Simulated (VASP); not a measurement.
# SnTe in VASP: a series of runs

SnTe is run at these levels: PBE; tasks: single point.

All numbers are computed with VASP 6.6.1; they aren't measurements. Logs are shortened: lines on timing, memory, paths and dates and some standing lists are left out, and cuts for length are marked.

**1. The cell of the first run**

Symmetry: F-43m, No. 216, cubic system. Conventional cell: a = 7.222 Å, b = 7.222 Å, c = 7.222 Å, α = 90.00°, β = 90.00°, γ = 90.00°. Te (site symmetry -43m) has 4 Sn at 3.13 Å within 4.1 Å. Sn (site symmetry -43m) has 4 Te at 3.13 Å within 4.1 Å.

**2. Single point, PBE**

Input file INCAR:

```
SYSTEM = SnTe
  PREC = Accurate
  ENCUT = 500
  EDIFF = 1E-6
  ISMEAR = -1
  SIGMA = 0.02
  LREAL = .False.
  LASPH = .True.
  NELM = 120
  ALGO = Normal
  ISIF = 2
  LWAVE = .False.
  LCHARG = .True.
  GGA = PE
  LELF = .True.
  LVHAR = .True.
  NBANDS = 17
  GGA_COMPAT = .False.
```

Input file KPOINTS:

```
Automatic mesh
0
Gamma
  8 8 8
  0 0 0
```

Input file POSCAR:

```
SnTe
1.0
    0.0000000000      3.6111460000      3.6111460000
    3.6111460000      0.0000000000      3.6111460000
    3.6111460000      3.6111460000      0.0000000000
Te Sn
1 1
Direct
    0.2500000000      0.2500000000      0.2500000000
    0.0000000000      0.0000000000      0.0000000000
```

Potentials or basis: VASP PAW PBE potentials, release 64 (Te, Sn_d).

Run with:

```sh
$ cat potpaw_PBE.64/Te/POTCAR potpaw_PBE.64/Sn_d/POTCAR > POTCAR
$ mpirun -np 1 vasp_std > vasp.out
```

OUTCAR:

```text
SYSTEM = SnTe
   PREC = Accurate
   ENCUT = 500
   EDIFF = 1E-6
   ISMEAR = -1
   LREAL = .False.
   LASPH = .True.
   NELM = 120
   ISIF = 2
   GGA = PE

 ion  position               nearest neighbor table
   1  0.250  0.250  0.250-   2 3.13   2 3.13   2 3.13   2 3.13
   2  0.000  0.000  0.000-   1 3.13   1 3.13   1 3.13   1 3.13

  LATTYP: Found a face centered cubic cell.
 ALAT       =     7.2222920000

  Lattice vectors:

 A1 = (   0.0000000000,   3.6111460000,   3.6111460000)
 A2 = (   3.6111460000,   0.0000000000,   3.6111460000)
 A3 = (   3.6111460000,   3.6111460000,   0.0000000000)

Analysis of symmetry for initial positions (statically):
=====================================================================
 Subroutine PRICEL returns:
 Original cell was already a primitive cell.

 Routine SETGRP: Setting up the symmetry group for a
 face centered cubic supercell.

 Subroutine GETGRP returns: Found 24 space group operations
 (whereof 24 operations were pure point group operations)
 out of a pool of 48 trial point group operations.

The static configuration has the point symmetry T_d .

Analysis of symmetry for dynamics (positions and initial velocities):
=====================================================================
 Subroutine PRICEL returns:
 Original cell was already a primitive cell.

 Routine SETGRP: Setting up the symmetry group for a
 face centered cubic supercell.

 Subroutine GETGRP returns: Found 24 space group operations
 (whereof 24 operations were pure point group operations)
 out of a pool of 48 trial point group operations.

The dynamic configuration has the point symmetry T_d .

 Subroutine INISYM returns: Found 24 space group operations
 (whereof 24 operations are pure point group operations),
 and found     1 'primitive' translations

----------------------------------------------------------------------------------------

                                     Primitive cell

  volume of cell :      94.1814

  direct lattice vectors                    reciprocal lattice vectors
     0.000000000  3.611146000  3.611146000    -0.138460201  0.138460201  0.138460201
     3.611146000  0.000000000  3.611146000     0.138460201 -0.138460201  0.138460201
     3.611146000  3.611146000  0.000000000     0.138460201  0.138460201 -0.138460201

  length of vectors
     5.106931649  5.106931649  5.106931649     0.239820102  0.239820102  0.239820102

  position of ions in fractional coordinates (direct lattice)
     0.250000000  0.250000000  0.250000000
     0.000000000  0.000000000  0.000000000

  ion indices of the primitive-cell ions
   primitive index   ion index
                 1           1
                 2           2

----------------------------------------------------------------------------------------

 KPOINTS: Automatic mesh

Automatic generation of k-mesh.
 Grid dimensions read from file:
 generate k-points for:    8    8    8

 Generating k-lattice:

  Cartesian coordinates                     Fractional coordinates (reciprocal lattice)
    -0.017307525  0.017307525  0.017307525     0.125000000  0.000000000  0.000000000
     0.017307525 -0.017307525  0.017307525     0.000000000  0.125000000  0.000000000
     0.017307525  0.017307525 -0.017307525     0.000000000  0.000000000  0.125000000

  Length of vectors
     0.029977513  0.029977513  0.029977513

  Shift w.r.t. Gamma in fractional coordinates (k-lattice)
     0.000000000  0.000000000  0.000000000

 Subroutine IBZKPT returns following result:
 ===========================================

 Found     29 irreducible k-points:

 Following reciprocal coordinates:
            Coordinates               Weight
  0.000000  0.000000  0.000000      1.000000
  0.125000  0.000000  0.000000      8.000000
  0.250000  0.000000  0.000000      8.000000
  0.375000  0.000000  0.000000      8.000000
  0.500000  0.000000  0.000000      4.000000
  0.125000  0.125000  0.000000      6.000000
[... 16 lines left out ...]
  0.500000  0.250000  0.125000     48.000000
 -0.375000  0.250000  0.125000     24.000000
 [... further k-points ...]
   k-points           NKPTS =     29   k-points in BZ     NKDIM =     29   number of bands    NBANDS=     17
   number of dos      NEDOS =    301   number of ions     NIONS =      2
   total plane-waves  NPLWV =  64000
   dimension x,y,z NGX =    40 NGY =   40 NGZ =   40
   dimension x,y,z NGXF=    80 NGYF=   80 NGZF=   80
   ions per type =               1   1
   NGX,Y,Z   is equivalent  to a cutoff of  13.02, 13.02, 13.02 a.u.
   NGXF,Y,Z  is equivalent  to a cutoff of  26.04, 26.04, 26.04 a.u.
 SYSTEM =  SnTe
   PREC   = accura    normal or accurate (medium, high low for compatibility)
   ISTART =      0    job   : 0-new  1-cont  2-samecut
   ICHARG =      2    charge: 1-file 2-atom 10-const
   ISPIN  =      1    spin polarized calculation?
   LNONCOLLINEAR =      F non collinear calculations
   LSORBIT =      F    spin-orbit coupling
   LASPH  =      T    aspherical Exc in radial PAW
   ENCUT  =  500.0 eV  36.75 Ry    6.06 a.u.   9.31  9.31  9.31*2*pi/ulx,y,z
   NELM   =    120;   NELMIN=  2; NELMDL= -5     # of ELM steps
   EDIFF  = 0.1E-05   stopping-criterion for ELM
   LREAL  =      F    real-space projection
   EDIFFG = 0.1E-04   stopping-criterion for IOM
   NSW    =      0    number of steps for IOM
   IBRION =     -1    ionic relax: 0-MD 1-quasi-New 2-CG
   NFREE  =      0    steps in history (QN), initial steepest desc. (CG)
   ISIF   =      2    stress and relaxation
   ISYM   =      2    0-nonsym 1-usesym 2-fastsym
   POTIM  = 0.5000    time-step for ionic-motion
   TEBEG  =    0.0;   TEEND  =   0.0 temperature during run
   PSTRESS=    0.0 pullay stress
   NELECT =      20.0000    total number of electrons
   NUPDOWN=      -1.0000    fix difference up-down
   EMIN   =  10.00;   EMAX   =-10.00  energy-range for DOS
   EFERMI =   0.00;   METHOD = LEGACY
   ISMEAR =    -1;   SIGMA  =   0.02  broadening in eV -4-tet -1-fermi 0-gaus
   EFERMI_NEDOS =   21; number of points for ismear=-14 and -15
   IALGO  =     38    algorithm
   IMIX   =      4    mixing-type and parameters
     AMIX     =   0.40;   BMIX     =  1.00
     AMIX_MAG =   1.60;   BMIX_MAG =  1.00
  volume/ion in A,a.u.               =      47.09       317.78
  Fermi-wavevector in a.u.,A,eV,Ry     =   0.976704  1.845704 12.979296  0.953951
  Thomas-Fermi vector in A             =   2.107344
   LORBIT       =      0    0 simple, 1 ext, 2 COOP (PROOUT), +10 PAW based schemes
   GGA     = PE    functional components
   LHFCALC =     F    Hartree Fock is set to
   AEXX    =    0.0000 exact exchange contribution
   IVDW    =     0    specifies the selected vdW correction
   LEPSILON=     F    determine dielectric tensor
   LRPA    =     F    only Hartree local field effects (RPA)
 non-spin polarized calculation
  energy-cutoff  :      500.00
  volume of cell :       94.18
 maximum number of plane-waves:      2421
 NGX is ok and might be reduce to    40

 number of electron      19.9999999 magnetization

 Free energy of the ion-electron system (eV)
  ---------------------------------------------------
  ext. energy  EPLUGINS =         0.00000000
  ---------------------------------------------------
  free energy    TOTEN  =        -7.06487561 eV

  energy without entropy =       -7.06465049  energy(sigma->0) =       -7.06476305

 E-fermi :   3.2623     XC(G=0):  -7.4445

 val. band max:        3.2107976854   @ k =  -0.2500   0.5000   0.2500
 cond. band min:       3.2998888913   @ k =   0.5000   0.5000   0.0000
 fundamental gap:      0.0890912059
 Fermi energy:         3.2622953293

 k-point     1 :       0.0000    0.0000    0.0000
  band No.  band energies     occupation
      1     -18.6287      2.00000
      2     -18.6287      2.00000
      3     -18.6287      2.00000
      4     -18.6201      2.00000
      5     -18.6201      2.00000
      6      -8.3468      2.00000
[... 9 lines left out ...]
     16       9.6169      0.00000
     17      10.7919      0.00000

 k-point     2 :       0.1250    0.0000    0.0000
  band No.  band energies     occupation
      1     -18.6289      2.00000
      2     -18.6285      2.00000
      3     -18.6285      2.00000
      4     -18.6201      2.00000
      5     -18.6201      2.00000
      6      -8.2808      2.00000
[... 9 lines left out ...]
     16       9.2392      0.00000
     17      10.4497      0.00000

 k-point     3 :       0.2500    0.0000    0.0000
  band No.  band energies     occupation
      1     -18.6293      2.00000
      2     -18.6280      2.00000
      3     -18.6280      2.00000
      4     -18.6200      2.00000
      5     -18.6200      2.00000
      6      -8.1062      2.00000
[... 9 lines left out ...]
     16       9.0492      0.00000
     17      10.3577      0.00000

 k-point     4 :       0.3750    0.0000    0.0000
  band No.  band energies     occupation
      1     -18.6298      2.00000
      2     -18.6276      2.00000
      3     -18.6276      2.00000
      4     -18.6199      2.00000
      5     -18.6199      2.00000
      6      -7.9030      2.00000
[... 9 lines left out ...]
     16       9.4609      0.00000
     17      10.3722      0.00000
[... 343 lines left out ...]
      1     -18.6301      2.00000
      2     -18.6275      2.00000
      3     -18.6273      2.00000
      4     -18.6203      2.00000
      5     -18.6197      2.00000
      6      -7.9628      2.00000
[... 9 lines left out ...]
     16       9.8831      0.00000
     17      11.5686      0.00000

 k-point    23 :       0.5000    0.2500    0.1250
  band No.  band energies     occupation
      1     -18.6304      2.00000
      2     -18.6273      2.00000
      3     -18.6269      2.00000
      4     -18.6202      2.00000
      5     -18.6197      2.00000
      6      -7.7847      2.00000
[... 9 lines left out ...]
     16      10.2825      0.00000
     17      11.0221      0.00000

 k-point    24 :      -0.3750    0.2500    0.1250
  band No.  band energies     occupation
      1     -18.6304      2.00000
      2     -18.6272      2.00000
      3     -18.6267      2.00000
      4     -18.6202      2.00000
      5     -18.6198      2.00000
      6      -7.7020      2.00000
[... 9 lines left out ...]
     16      10.1551      0.00000
     17      10.6727      0.00000

 [... further k-points ...]

------------------------ aborting loop because EDIFF is reached ----------------------------------------

  FORCE on cell =-STRESS in cart. coord.  units (eV):
  Direction    XX          YY          ZZ          XY          YZ          ZX
  --------------------------------------------------------------------------------------
  -------------------------------------------------------------------------------------
  Total       -0.0373261     -0.0373261     -0.0373261      0.0000000      0.0000000      0.0000000
  in kB       -0.6349774     -0.6349774     -0.6349774      0.0000000      0.0000000      0.0000000
  external PRESSURE =      -0.6349774 kB  Pullay stress =       0.0000000 kB

 VOLUME and BASIS-vectors are now :
 -----------------------------------------------------------------------------
  energy-cutoff  :      500.00
  volume of cell :       94.18
      direct lattice vectors                 reciprocal lattice vectors
     0.000000000  3.611146000  3.611146000    -0.138460201  0.138460201  0.138460201
     3.611146000  0.000000000  3.611146000     0.138460201 -0.138460201  0.138460201
     3.611146000  3.611146000  0.000000000     0.138460201  0.138460201 -0.138460201

 POSITION                                       TOTAL-FORCE (eV/Angst)
 -----------------------------------------------------------------------------------
      1.80557      1.80557      1.80557        -0.000000     -0.000000      0.000000
      0.00000      0.00000      0.00000         0.000000      0.000000     -0.000000
 -----------------------------------------------------------------------------------
    total drift:                               -0.000000     -0.000000     -0.000000

  FREE ENERGIE OF THE ION-ELECTRON SYSTEM (eV)
  ---------------------------------------------------
  free  energy   TOTEN  =        -7.0648756134 eV

  energy  without entropy=       -7.0646504899  energy(sigma->0) =       -7.06476305
```

Run time: 1.7 min. Hardware: 1 thread of Intel Xeon 8259CL, shared host; peak memory 0.26 GiB.

Results:

```yaml
Free_energy: -7.0649 eV
Pressure: -0.1 GPa
Band_gap_on_the_k_mesh: 0.09 eV (least direct gap 0.80 eV)
```

Levels at points of the mesh, in eV from the valence-band top:
```tsv
k point	band 8	band 9	band 10	band 11	band 12	band 13
(0.00, 0.00, 0.00)	-1.96	-1.96	-1.96	0.98	0.98	0.98
(0.50, 0.00, 0.00)	-2.50	-2.50	-2.07	1.78	1.78	3.37
(0.50, 0.50, 0.00)	-3.15	-3.15	-0.71	0.09	3.85	3.85
```

Caveat: semilocal functionals underestimate gaps, and a narrow one can read as zero; spin-orbit coupling is left out, which moves the levels of the heavy elements.

**3. Single point, PBE**

Changes to INCAR since step 2:

```diff
@@ -12,6 +12,4 @@
   LWAVE = .False.
-  LCHARG = .True.
+  LCHARG = .False.
   GGA = PE
-  LELF = .True.
-  LVHAR = .True.
   NBANDS = 17
```

Input file KPOINTS:

```
regular mesh
0
Gamma
  8 8 8
  0 0 0
```

Changes to POSCAR since step 2:

```diff
@@ -8,3 +8,3 @@
 Direct
-    0.2500000000      0.2500000000      0.2500000000
+    0.2513846020      0.2513846020      0.2486153980
     0.0000000000      0.0000000000      0.0000000000
```

Potentials or basis: VASP PAW PBE potentials, release 64 (Te, Sn_d).

Run with:

```sh
$ cat potpaw_PBE.64/Te/POTCAR potpaw_PBE.64/Sn_d/POTCAR > POTCAR
$ mpirun -np 1 vasp_std > vasp.out
```

Wall time 4.6 min (1 thread of Intel Xeon 8259CL, shared host); peak memory 0.34 GiB.

The run converged. Its results:

| Quantity | Value |
| --- | --- |
| Free energy | -7.0648 eV |
| Pressure | -0.1 GPa |
| Largest force | 0.024 eV/Å |
| Band gap on the k mesh | 0.09 eV (least direct gap 0.80 eV) |

Forces in eV/Å, atoms in the order of the input:
```
Te   0.000  0.000 -0.024
Sn   0.000  0.000  0.024
```

Stress tensor (GPa, compression positive):
```
-0.06 -0.06  0.00
-0.06 -0.06  0.00
 0.00  0.00 -0.06
```

Levels at points of the mesh, in eV from the valence-band top:
```
           k point  band 8  band 9  band 10  band 11  band 12  band 13
(0.00, 0.00, 0.00)   -1.98   -1.96    -1.94     0.96     0.98     0.99
(0.50, 0.00, 0.00)   -2.51   -2.48    -2.06     1.76     1.80     3.38
(0.00, 0.00, 0.50)   -2.51   -2.48    -2.08     1.75     1.80     3.36
(0.50, 0.50, 0.00)   -3.16   -3.14    -0.71     0.09     3.83     3.87
(0.00, 0.50, 0.50)   -3.15   -3.15    -0.71     0.09     3.85     3.85
```

Caveat: semilocal functionals underestimate gaps, and a narrow one can read as zero; spin-orbit coupling is left out, which moves the levels of the heavy elements.

**4. Single point, PBE**

Input file INCAR:

```
ALGO = Normal ; EDIFF = 1E-6
ENCUT = 500 ; GGA = PE
GGA_COMPAT = F ; ISIF = 2
ISMEAR = -1 ; LASPH = T
LCHARG = F ; LREAL = F
LWAVE = F ; NBANDS = 17
NELM = 120 ; PREC = Accurate
SIGMA = 0.02
```

Input file KPOINTS:

```
k-points
0
Gamma
  8 8 8
```

Changes to POSCAR since step 3:

```diff
@@ -8,3 +8,3 @@
 Direct
-    0.2513846020      0.2513846020      0.2486153980
+    0.2486153980      0.2486153980      0.2513846020
     0.0000000000      0.0000000000      0.0000000000
```

Run with:

```sh
$ cat potpaw_PBE.64/Te/POTCAR potpaw_PBE.64/Sn_d/POTCAR > POTCAR
$ mpirun -np 1 vasp_std > vasp.out
```

It took 4.2 min on 1 thread of Intel Xeon 8259CL, shared host; peak memory 0.34 GiB.

Results (log left out):

| Property | Result |
| --- | --- |
| Free energy | -7.0648 eV |
| Pressure | -0.1 GPa |
| Largest force | 0.024 eV/Å |
| Band gap on the k mesh | 0.09 eV (least direct gap 0.80 eV) |

Forces on the atoms (eV/Å):
```
Te   0.000  0.000  0.024
Sn   0.000  0.000 -0.024
```

Stress tensor (GPa, compression positive):
```
-0.06  0.06  0.00
 0.06 -0.06  0.00
 0.00  0.00 -0.06
```

Levels at points of the mesh, in eV from the valence-band top:
```csv
k point,band 7,band 8,band 9,band 10,band 11,band 12,band 13,band 14
"(0.00, 0.00, 0.00)",-5.22,-1.98,-1.96,-1.94,0.96,0.98,0.99,4.09
"(0.50, 0.00, 0.00)",-7.02,-2.51,-2.48,-2.08,1.75,1.80,3.36,5.64
"(0.00, 0.00, 0.50)",-7.05,-2.51,-2.48,-2.06,1.76,1.80,3.38,5.65
"(0.50, 0.50, 0.00)",-7.40,-3.16,-3.14,-0.71,0.09,3.83,3.87,5.39
"(0.00, 0.50, 0.50)",-7.40,-3.15,-3.15,-0.71,0.09,3.85,3.85,5.39
```

Caveat: semilocal functionals underestimate gaps, and a narrow one can read as zero; spin-orbit coupling is left out, which moves the levels of the heavy elements. A k mesh can miss the band edges.

**5. Overview**

```csv
cell,gap on the mesh (eV),pressure (GPa),largest force (eV/Å)
"as given, atomic positions A",0.09,-0.1,-
"as given, atomic positions B",0.09,-0.1,0.02
"as given, atomic positions C",0.09,-0.1,0.02
```

Alike in all rows: task single point; level PBE; potentials or basis VASP PAW PBE potentials, release 64 (Te, Sn_d); no spin polarisation; k mesh 8 × 8 × 8; cutoff (eV) 500; smearing fermi-dirac 0.02 eV.

Caveats: semilocal functionals underestimate gaps, and a narrow one can read as zero; spin-orbit coupling is left out, which moves the levels of the heavy elements.

Absolute energies hang on the potentials; compare differences alone.
